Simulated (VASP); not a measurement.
# Al4Ni3Pd (P4/mmm) in VASP: further runs

The runs below take Al4Ni3Pd through single point, with PBE.

Everything below comes from runs of VASP 6.6.1. Logs are shortened: lines on timing, memory, paths and dates and some standing lists are left out, and cuts for length are marked.

## 1. The cell of the first run

Symmetry: P4/mmm, No. 123, tetragonal system. Conventional cell: a = 4.144 Å, b = 4.144 Å, c = 5.946 Å, α = 90.00°, β = 90.00°, γ = 90.00°. Within 3.3 Å of Al (site symmetry 2mm) lie 6 Ni at 2.51 to 2.59 Å and 2 Pd at 2.59 Å and 6 Al at 2.84 to 3.10 Å. Within 3.3 Å of Ni (site symmetry 4/mmm) lie 8 Al at 2.51 Å and 4 Ni at 2.93 Å and 2 Pd at 2.97 Å. Ni (site symmetry 4/mmm) has 8 Al at 2.59 Å and 4 Pd at 2.93 Å and 2 Ni at 2.97 Å within 3.4 Å. Within 3.3 Å of Ni (site symmetry 4/mmm) lie 8 Al at 2.51 Å and 6 Ni at 2.93 to 2.97 Å. Within 3.4 Å of Pd (site symmetry 4/mmm) lie 8 Al at 2.59 Å and 6 Ni at 2.93 to 2.97 Å.

## 2. Single point, PBE

INCAR

```
PREC = Accurate ; ENCUT = 600
EDIFF = 1E-6 ; ISMEAR = 0
SIGMA = 0.1 ; LREAL = False
LASPH = True ; NELM = 120
ALGO = Normal ; ISIF = 2
LWAVE = False ; LCHARG = True
GGA = PE ; LELF = True
LVHAR = True ; NBANDS = 36
GGA_COMPAT = False
```

KPOINTS

```
Automatic mesh
0
Gamma
  10 10 6
```

POSCAR

```
Al4Ni3Pd
1.0
    4.1439581761      0.0000000000      0.0000000000
    0.0000000000      4.1439581761      0.0000000000
    0.0000000000      0.0000000000      5.9459092719
Al Ni Pd
4 3 1
Direct
    0.0000000000      0.5000000000      0.7391913411
    0.0000000000      0.5000000000      0.2608086589
    0.5000000000      0.0000000000      0.7391913411
    0.5000000000      0.0000000000      0.2608086589
    0.0000000000      0.0000000000      0.5000000000
    0.5000000000      0.5000000000      0.0000000000
    0.5000000000      0.5000000000      0.5000000000
    0.0000000000      0.0000000000      0.0000000000
```

Potentials or basis: VASP PAW PBE potentials, release 64 (Al, Ni, Pd).

Command:

```console
cat potpaw_PBE.64/Al/POTCAR potpaw_PBE.64/Ni/POTCAR potpaw_PBE.64/Pd/POTCAR > POTCAR
mpirun -np 1 vasp_std > vasp.out
```

OUTCAR:

```text
PREC = Accurate
   ENCUT = 600
   EDIFF = 1E-6
   ISMEAR = 0
   LREAL = False
   LASPH = True
   NELM = 120
   ISIF = 2
   GGA = PE

 ion  position               nearest neighbor table
   1  0.000  0.500  0.739-   5 2.51   7 2.51   5 2.51   7 2.51   6 2.59   8 2.59   6 2.59   8 2.59
                             2 2.84   3 2.93   3 2.93   3 2.93   3 2.93   2 3.10
   2  0.000  0.500  0.261-   5 2.51   7 2.51   5 2.51   7 2.51   6 2.59   8 2.59   6 2.59   8 2.59
                             1 2.84   4 2.93   4 2.93   4 2.93   4 2.93   1 3.10
   3  0.500  0.000  0.739-   5 2.51   7 2.51   7 2.51   5 2.51   6 2.59   6 2.59   8 2.59   8 2.59
                             4 2.84   1 2.93   1 2.93   1 2.93   1 2.93   4 3.10
   4  0.500  0.000  0.261-   5 2.51   7 2.51   7 2.51   5 2.51   6 2.59   6 2.59   8 2.59   8 2.59
                             3 2.84   2 2.93   2 2.93   2 2.93   2 2.93   3 3.10
   5  0.000  0.000  0.500-   1 2.51   2 2.51   3 2.51   4 2.51   1 2.51   2 2.51   3 2.51   4 2.51
                             7 2.93   7 2.93   7 2.93   7 2.93   8 2.97   8 2.97
   6  0.500  0.500  0.000-   1 2.59   2 2.59   3 2.59   4 2.59   3 2.59   4 2.59   1 2.59   2 2.59
                             8 2.93   8 2.93   8 2.93   8 2.93   7 2.97   7 2.97
   7  0.500  0.500  0.500-   1 2.51   2 2.51   3 2.51   4 2.51   3 2.51   4 2.51   1 2.51   2 2.51
                             5 2.93   5 2.93   5 2.93   5 2.93   6 2.97   6 2.97
   8  0.000  0.000  0.000-   1 2.59   2 2.59   3 2.59   4 2.59   1 2.59   2 2.59   3 2.59   4 2.59
                             6 2.93   6 2.93   6 2.93   6 2.93   5 2.97   5 2.97

  LATTYP: Found a simple tetragonal cell.
 ALAT       =     4.1439581761
 C/A-ratio  =     1.4348381473

  Lattice vectors:

 A1 = (   4.1439581761,   0.0000000000,   0.0000000000)
 A2 = (   0.0000000000,   4.1439581761,   0.0000000000)
 A3 = (   0.0000000000,   0.0000000000,   5.9459092719)

Analysis of symmetry for initial positions (statically):
=====================================================================
 Subroutine PRICEL returns:
 Original cell was already a primitive cell.

 Routine SETGRP: Setting up the symmetry group for a
 simple tetragonal supercell.

 Subroutine GETGRP returns: Found 16 space group operations
 (whereof 16 operations were pure point group operations)
 out of a pool of 16 trial point group operations.

The static configuration has the point symmetry D_4h.

Analysis of symmetry for dynamics (positions and initial velocities):
=====================================================================
 Subroutine PRICEL returns:
 Original cell was already a primitive cell.

 Routine SETGRP: Setting up the symmetry group for a
 simple tetragonal supercell.

 Subroutine GETGRP returns: Found 16 space group operations
 (whereof 16 operations were pure point group operations)
 out of a pool of 16 trial point group operations.

The dynamic configuration has the point symmetry D_4h.

 Subroutine INISYM returns: Found 16 space group operations
 (whereof 16 operations are pure point group operations),
 and found     1 'primitive' translations

----------------------------------------------------------------------------------------

                                     Primitive cell

  volume of cell :     102.1055

  direct lattice vectors                    reciprocal lattice vectors
     4.143958176  0.000000000  0.000000000     0.241315177  0.000000000  0.000000000
     0.000000000  4.143958176  0.000000000     0.000000000  0.241315177  0.000000000
     0.000000000  0.000000000  5.945909272     0.000000000  0.000000000  0.168182856

  length of vectors
     4.143958176  4.143958176  5.945909272     0.241315177  0.241315177  0.168182856

  position of ions in fractional coordinates (direct lattice)
     0.000000000  0.500000000  0.739191341
     0.000000000  0.500000000  0.260808659
     0.500000000  0.000000000  0.739191341
     0.500000000  0.000000000  0.260808659
     0.000000000  0.000000000  0.500000000
     0.500000000  0.500000000  0.000000000
     0.500000000  0.500000000  0.500000000
     0.000000000  0.000000000  0.000000000

  ion indices of the primitive-cell ions
   primitive index   ion index
                 1           1
                 2           2
                 3           3
                 4           4
                 5           5
                 6           6
                 7           7
                 8           8

----------------------------------------------------------------------------------------

 KPOINTS: Automatic mesh

Automatic generation of k-mesh.
 Grid dimensions read from file:
 generate k-points for:   10   10    6

 Generating k-lattice:

  Cartesian coordinates                     Fractional coordinates (reciprocal lattice)
     0.024131518  0.000000000  0.000000000     0.100000000  0.000000000  0.000000000
[... 80 lines left out ...]
 NGX is ok and might be reduce to    36
   NGX = 17   NGY = 17   NGZ = 23

 number of electron      51.9999997 magnetization

 Free energy of the ion-electron system (eV)
  ---------------------------------------------------
  ext. energy  EPLUGINS =         0.00000000
  ---------------------------------------------------
  free energy    TOTEN  =       -42.13979050 eV

  energy without entropy =      -42.12213049  energy(sigma->0) =      -42.13096050

 E-fermi :   9.9375     XC(G=0): -11.9633

 val. band max:        9.9360477633   @ k =   0.2000   0.2000   0.3333
 cond. band min:       9.9451011290   @ k =   0.4000   0.1000   0.0000
 fundamental gap:      0.0090533657
 Fermi energy:         9.9375187065

 k-point     1 :       0.0000    0.0000    0.0000
  band No.  band energies     occupation
      1      -0.9177      2.00000
      2       3.0606      2.00000
      3       3.1349      2.00000
      4       3.9115      2.00000
      5       4.9611      2.00000
      6       4.9611      2.00000
[... 28 lines left out ...]
     35      14.7808      0.00000
     36      15.2316      0.00000

 k-point     2 :       0.1000    0.0000    0.0000
  band No.  band energies     occupation
      1      -0.8274      2.00000
      2       3.0959      2.00000
      3       3.2241      2.00000
      4       3.8799      2.00000
      5       4.9235      2.00000
      6       4.9900      2.00000
[... 28 lines left out ...]
     35      14.8332      0.00000
     36      15.1915      0.00000

 k-point     3 :       0.2000    0.0000    0.0000
  band No.  band energies     occupation
      1      -0.5584      2.00000
      2       3.1964      2.00000
      3       3.4824      2.00000
      4       3.6377      2.00000
      5       4.8157      2.00000
      6       5.0702      2.00000
[... 28 lines left out ...]
     35      15.2389      0.00000
     36      15.6141      0.00000

 k-point     4 :       0.3000    0.0000    0.0000
  band No.  band energies     occupation
      1      -0.1167      2.00000
      2       2.9633      2.00000
      3       3.3438      2.00000
      4       3.8834      2.00000
      5       4.6579      2.00000
      6       5.0505      2.00000
[... 28 lines left out ...]
     35      15.8485      0.00000
     36      15.8908      0.00000

 k-point     5 :       0.4000    0.0000    0.0000
  band No.  band energies     occupation
      1       0.4861      2.00000
      2       2.0908      2.00000
      3       3.4966      2.00000
      4       4.3204      2.00000
      5       4.4958      2.00000
      6       5.2153      2.00000
[... 655 lines left out ...]
 k-point    22 :       0.0000    0.0000    0.1667
  band No.  band energies     occupation
      1      -0.7961      2.00000
      2       1.9861      2.00000
      3       3.9520      2.00000
      4       4.1739      2.00000
      5       4.9811      2.00000
      6       4.9811      2.00000
[... 28 lines left out ...]
     35      15.0249      0.00000
     36      15.4814      0.00000

 k-point    23 :       0.1000    0.0000    0.1667
  band No.  band energies     occupation
      1      -0.7064      2.00000
      2       2.0600      2.00000
      3       3.9243      2.00000
      4       4.2075      2.00000
      5       4.9043      2.00000
      6       5.0092      2.00000
[... 28 lines left out ...]
     35      15.0518      0.00000
     36      15.2254      0.00000

 k-point    24 :       0.2000    0.0000    0.1667
  band No.  band energies     occupation
      1      -0.4390      2.00000
      2       2.2748      2.00000
      3       3.6940      2.00000
      4       4.2697      2.00000
      5       4.7729      2.00000
      6       5.0870      2.00000
[... 28 lines left out ...]
     35      15.2960      0.00000
     36      15.7547      0.00000

 [... further k-points ...]
[... 5 lines left out ...]
  --------------------------------------------------------------------------------------
  -------------------------------------------------------------------------------------
  Total       -0.0120988     -0.0120988      0.0107230      0.0000000      0.0000000     -0.0000000
  in kB       -0.1898475     -0.1898475      0.1682583      0.0000000      0.0000000     -0.0000000
  external PRESSURE =      -0.0704789 kB  Pullay stress =       0.0000000 kB

 VOLUME and BASIS-vectors are now :
 -----------------------------------------------------------------------------
  energy-cutoff  :      600.00
  volume of cell :      102.11
      direct lattice vectors                 reciprocal lattice vectors
     4.143958176  0.000000000  0.000000000     0.241315177  0.000000000  0.000000000
     0.000000000  4.143958176  0.000000000     0.000000000  0.241315177  0.000000000
     0.000000000  0.000000000  5.945909272     0.000000000  0.000000000  0.168182856

 POSITION                                       TOTAL-FORCE (eV/Angst)
 -----------------------------------------------------------------------------------
      0.00000      2.07198      4.39516         0.000000      0.000000     -0.007329
      0.00000      2.07198      1.55074         0.000000      0.000000      0.007329
      2.07198      0.00000      4.39516         0.000000     -0.000000     -0.007329
      2.07198      0.00000      1.55074         0.000000     -0.000000      0.007329
      0.00000      0.00000      2.97295         0.000000     -0.000000      0.000000
      2.07198      2.07198      0.00000         0.000000     -0.000000      0.000000
      2.07198      2.07198      2.97295         0.000000     -0.000000      0.000000
      0.00000      0.00000      0.00000         0.000000     -0.000000      0.000000
 -----------------------------------------------------------------------------------
    total drift:                                0.000000      0.000000      0.000000

  FREE ENERGIE OF THE ION-ELECTRON SYSTEM (eV)
  ---------------------------------------------------
  free  energy   TOTEN  =       -42.1397905016 eV

  energy  without entropy=      -42.1221304912  energy(sigma->0) =      -42.13096050
```

Run time: 15 min. Hardware: 1 thread of Oxide Virtual Turin-like, shared host; peak memory 0.45 GiB.

Results:

* Free energy: -42.1398 eV
* Pressure: 0.0 GPa
* Largest force: 0.007 eV/Å
* Band gap on the k mesh: zero (bands 26 and 27 overlap by 2.76 eV)

Forces on the atoms (eV/Å):
```
Al   0.000  0.000 -0.007
Al   0.000  0.000  0.007
Al   0.000  0.000 -0.007
Al   0.000  0.000  0.007
Ni   0.000  0.000  0.000
Ni   0.000  0.000  0.000
Ni   0.000  0.000  0.000
Pd   0.000  0.000  0.000
```

Levels at points of the mesh, in eV from the Fermi level:
```csv
k point,band 22,band 23,band 24,band 25,band 26,band 27,band 28,band 29,band 30,band 31
"(0.00, 0.00, 0.00)",-1.11,-1.04,-1.01,-0.73,1.67,2.09,2.14,2.14,2.43,2.79
"(0.50, 0.00, 0.00)",-1.69,-1.36,-1.14,-0.70,-0.59,0.99,1.14,2.40,2.86,4.81
"(0.50, 0.50, 0.00)",-1.84,-1.50,-1.50,-1.16,-1.00,-0.68,-0.62,1.54,1.65,2.41
"(0.00, 0.00, 0.50)",-1.01,-0.53,-0.53,-0.04,-0.04,0.47,0.83,1.50,2.15,2.22
"(0.50, 0.00, 0.50)",-1.97,-1.94,-1.85,1.96,2.05,2.12,2.19,2.21,2.52,2.74
"(0.50, 0.50, 0.50)",-1.83,-1.75,-1.75,-0.74,-0.73,-0.71,-0.58,4.31,4.44,4.44
```

Spin polarisation is off, so any magnetic state and its effect on volume and gap are missing.

## 3. Single point, PBE, collinear spin, ferromagnetic start

INCAR

```
SYSTEM = Al4Ni3Pd
PREC = Accurate
ENCUT = 600
EDIFF = 1E-6
ISMEAR = 0
SIGMA = 0.1
LREAL = .False.
LASPH = .True.
NELM = 200
ALGO = Normal
ISIF = 2
LWAVE = .False.
LCHARG = .False.
ISPIN = 2
MAGMOM = 0 0 0 0 2 2 2 0
LORBIT = 11
LMAXMIX = 4
GGA = PE
NBANDS = 40
GGA_COMPAT = .False.
```

KPOINTS

```
Automatic mesh
0
Gamma
  4 4 4
  0 0 0
```

POSCAR

```
Al4Ni3Pd
1.0
    4.1559453903      0.0000000000      0.0000000000
    0.0000000000      4.1559453903      0.0000000000
    0.0000000000      0.0000000000      5.9153705737
Al Ni Pd
4 3 1
Direct
    0.0000000000      0.5000000000      0.7377611276
    0.0000000000      0.5000000000      0.2622388724
    0.5000000000      0.0000000000      0.7377611276
    0.5000000000      0.0000000000      0.2622388724
    0.0000000000      0.0000000000      0.5000000000
    0.5000000000      0.5000000000      0.0000000000
    0.5000000000      0.5000000000      0.5000000000
    0.0000000000      0.0000000000      0.0000000000
```

Potentials or basis: VASP PAW PBE potentials, release 64 (Al, Ni, Pd).

Command:

```console
cat potpaw_PBE.64/Al/POTCAR potpaw_PBE.64/Ni/POTCAR potpaw_PBE.64/Pd/POTCAR > POTCAR
mpirun -np 1 vasp_std > vasp.out
```

Wall time 8.8 min (1 thread of Oxide Virtual Turin-like, shared host); peak memory 0.33 GiB.

The run converged. Its results:

| Quantity | Value |
| --- | --- |
| Free energy | -42.1074 eV |
| Pressure | 0.0 GPa |
| Largest force | 0.003 eV/Å |
| Band gap on the k mesh | zero (filled and empty bands overlap) |
| Net moment | 0.00 μB per cell |
| Valence electrons inside the program's atomic spheres | Al 0.78; Ni 9.44, 9.32, 9.43; Pd 9.80 |

Forces in eV/Å, atoms in the order of the input:
```
Al   0.000  0.000  0.003
Al   0.000  0.000 -0.003
Al   0.000  0.000  0.003
Al   0.000  0.000 -0.003
Ni   0.000  0.000  0.000
Ni   0.000  0.000  0.000
Ni   0.000  0.000  0.000
Pd   0.000  0.000  0.000
```

Stress tensor (GPa, compression positive):
```
-0.08  0.00  0.00
 0.00 -0.08  0.00
 0.00  0.00  0.10
```

Levels at points of the mesh, in eV from the Fermi level:
Spin up:
```
           k point  band 24  band 25  band 26  band 27  band 28  band 29
(0.00, 0.00, 0.00)    -0.85    -0.56     1.75     2.23     2.27     2.27
(0.50, 0.00, 0.00)    -1.01    -0.52    -0.44     1.09     1.24     2.47
(0.50, 0.50, 0.00)    -1.36    -1.02    -0.88    -0.56    -0.50     1.69
(0.00, 0.00, 0.50)    -0.43     0.11     0.11     0.68     1.05     1.60
(0.50, 0.00, 0.50)    -1.75     2.07     2.19     2.27     2.31     2.36
(0.50, 0.50, 0.50)    -1.60    -0.62    -0.59    -0.59    -0.50     4.53
```
Spin down:
| k point | band 22 | band 23 | band 24 | band 25 | band 26 | band 27 | band 28 | band 29 | band 30 | band 31 |
| --- | --- | --- | --- | --- | --- | --- | --- | --- | --- | --- |
| (0.00, 0.00, 0.00) | -0.96 | -0.96 | -0.85 | -0.56 | 1.75 | 2.23 | 2.27 | 2.27 | 2.53 | 2.92 |
| (0.50, 0.00, 0.00) | -1.55 | -1.22 | -1.01 | -0.52 | -0.44 | 1.09 | 1.25 | 2.47 | 2.93 | 4.97 |
| (0.50, 0.50, 0.00) | -1.73 | -1.36 | -1.36 | -1.02 | -0.87 | -0.56 | -0.50 | 1.69 | 1.81 | 2.56 |
| (0.00, 0.00, 0.50) | -0.85 | -0.43 | -0.43 | 0.11 | 0.11 | 0.68 | 1.05 | 1.60 | 2.25 | 2.33 |
| (0.50, 0.00, 0.50) | -1.83 | -1.82 | -1.75 | 2.07 | 2.19 | 2.27 | 2.32 | 2.36 | 2.64 | 2.86 |
| (0.50, 0.50, 0.50) | -1.73 | -1.60 | -1.60 | -0.62 | -0.59 | -0.59 | -0.50 | 4.53 | 4.65 | 4.65 |

Caveat: the k points lie up to 0.38 Å⁻¹ apart, too coarse for converged energies and pressures of a metal; the moments typed at the start vanished in this run.

## 4. Single point, PBE, collinear spin, ferromagnetic start

This run uses another cell than the first one, of 13.43 Å³/atom.

INCAR

```
SYSTEM = Al4Ni3Pd
ALGO = Normal ; EDIFF = 1E-6
ENCUT = 600 ; GGA = PE
GGA_COMPAT = .False. ; ISIF = 2
ISMEAR = 0 ; ISPIN = 2
LASPH = .True. ; LCHARG = .True.
LELF = .True. ; LMAXMIX = 4
LORBIT = 11 ; LREAL = .False.
LVHAR = .True. ; LWAVE = .False.
MAGMOM = 0 0 0 0 2 2 2 0 ; NBANDS = 40
NELM = 200 ; PREC = Accurate
SIGMA = 0.1
```

KPOINTS

```
k-points
0
Gamma
  4 4 4
  0 0 0
```

POSCAR

```
Al4Ni3Pd
1.0
    4.2357028100      0.0000000000      0.0000000000
    0.0000000000      4.2357028100      0.0000000000
    0.0000000000      0.0000000000      5.9901883600
Al Ni Pd
4 3 1
Direct
    0.0000000000      0.5000000000      0.7500000000
    0.0000000000      0.5000000000      0.2500000000
    0.5000000000      0.0000000000      0.7500000000
    0.5000000000      0.0000000000      0.2500000000
    0.0000000000      0.0000000000      0.5000000000
    0.5000000000      0.5000000000      0.0000000000
    0.5000000000      0.5000000000      0.5000000000
    0.0000000000      0.0000000000      0.0000000000
```

Command:

```console
cat potpaw_PBE.64/Al/POTCAR potpaw_PBE.64/Ni/POTCAR potpaw_PBE.64/Pd/POTCAR > POTCAR
mpirun -np 1 vasp_std > vasp.out
```

Wall time 8.6 min (1 thread of Oxide Virtual Turin-like, shared host); peak memory 0.33 GiB.

The run converged. Its results:

```
Free energy                                           : -41.8896 eV
Pressure                                              : -6.8 GPa
Largest force                                         : 0.618 eV/Å
Band gap on the k mesh                                : zero (filled and empty bands overlap)
Net moment                                            : 0.01 μB per cell
Valence electrons inside the program's atomic spheres : Al 0.75; Ni 9.29, 9.30, 9.28; Pd 9.79
```

Forces on the atoms (eV/Å):
```
Al   0.000  0.000 -0.618
Al   0.000  0.000  0.618
Al   0.000  0.000 -0.618
Al   0.000  0.000  0.618
Ni   0.000  0.000  0.000
Ni   0.000  0.000  0.000
Ni   0.000  0.000  0.000
Pd   0.000  0.000  0.000
```

Stress tensor (GPa, compression positive):
```
-6.82  0.00  0.00
 0.00 -6.82  0.00
 0.00  0.00 -6.68
```

Levels at points of the mesh, in eV from the Fermi level:
Spin up:
```
           k point  band 23  band 24  band 25  band 26  band 27  band 28  band 29  band 30
(0.00, 0.00, 0.00)    -0.89    -0.74    -0.50     1.63     2.28     2.28     2.28     2.29
(0.50, 0.00, 0.00)    -1.10    -0.93    -0.48    -0.39     1.06     1.20     2.28     2.76
(0.50, 0.50, 0.00)    -1.23    -1.23    -0.97    -0.85    -0.54    -0.47     1.57     1.72
(0.00, 0.00, 0.50)    -0.12    -0.12    -0.07    -0.07     0.74     0.97     1.65     2.00
(0.50, 0.00, 0.50)    -1.68    -1.68     2.17     2.19     2.23     2.32     2.35     2.43
(0.50, 0.50, 0.50)    -1.40    -1.40    -0.73    -0.57    -0.49    -0.49     4.22     4.22
```
Spin down:
```
           k point  band 24  band 25  band 26  band 27  band 28  band 29
(0.00, 0.00, 0.00)    -0.73    -0.50     1.63     2.28     2.28     2.28
(0.50, 0.00, 0.00)    -0.93    -0.48    -0.38     1.06     1.20     2.28
(0.50, 0.50, 0.00)    -1.23    -0.96    -0.85    -0.54    -0.47     1.58
(0.00, 0.00, 0.50)    -0.12    -0.07    -0.07     0.74     0.97     1.65
(0.50, 0.00, 0.50)    -1.68     2.17     2.19     2.23     2.33     2.35
(0.50, 0.50, 0.50)    -1.40    -0.73    -0.57    -0.49    -0.49     4.23
```

Caveat: the k points lie up to 0.37 Å⁻¹ apart, too coarse for converged energies and pressures of a metal; the moments typed at the start vanished in this run.

The gap in the log of VASP goes by the Fermi energy; the results here count the filled bands.